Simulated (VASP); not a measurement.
## CuP: single point with PBE+U

The system is CuP.

```
Cu P
1.0
     0.00000    2.45766    2.45766
     2.45766    0.00000    2.45766
     2.45766    2.45766    0.00000
Cu P
1 1
Direct
  0.00000 0.00000 0.00000
  0.50000 0.50000 0.50000
```

```
Program             : VASP 6.6.1
Task                : single point
Functional          : PBE
Potentials or basis : VASP PAW PBE potentials, release 64 (Cu, P)
Cutoff              : 600 eV
k mesh              : 8 × 8 × 8
Occupations         : fermi-dirac, width 0.0246 eV
Spin                : collinear spin
Starting moments    : [2.0, 0.0] μB
Hubbard terms       : Cu d U = 3.46 eV
```

The pressure is -4.4 GPa, the band gap on the k mesh is zero (filled and empty bands overlap) and the net moment is 0.00 μB per cell. The valence electrons inside the program's atomic spheres are Cu 10.04; P 2.40.

Levels at points of the mesh, in eV from the Fermi level:
Spin up:
```tsv
k point	band 5	band 6	band 7	band 8	band 9	band 10	band 11	band 12
(0.00, 0.00, 0.00)	-3.80	-3.80	1.20	1.20	1.20	6.43	9.21	9.21
(0.50, 0.00, 0.00)	-3.51	-3.51	-3.00	2.31	2.31	5.09	6.10	6.10
(0.50, 0.50, 0.00)	-3.42	-3.42	-2.52	-1.53	-1.53	1.59	5.52	15.46
```
Spin down:
```tsv
k point	band 6	band 7	band 8	band 9	band 10	band 11
(0.00, 0.00, 0.00)	-3.80	1.20	1.20	1.20	6.43	9.21
(0.50, 0.00, 0.00)	-3.51	-3.00	2.31	2.31	5.09	6.10
(0.50, 0.50, 0.00)	-3.42	-2.52	-1.53	-1.53	1.59	5.52
```

Eigenvalues of the final occupation matrices:
| site | spin | trace | eigenvalues |
| --- | --- | --- | --- |
| site 1 d | 1 | 4.63 | 0.89 0.89 0.95 0.95 0.95 |
| site 1 d | 2 | 4.63 | 0.89 0.89 0.95 0.95 0.95 |

Wall time 30 s on 1 thread of Intel Xeon 8481C, on a shared host, peak memory 0.19 GiB.

Caveat: the cell stands under tension; the U is typed as a test and isn't derived for this compound.
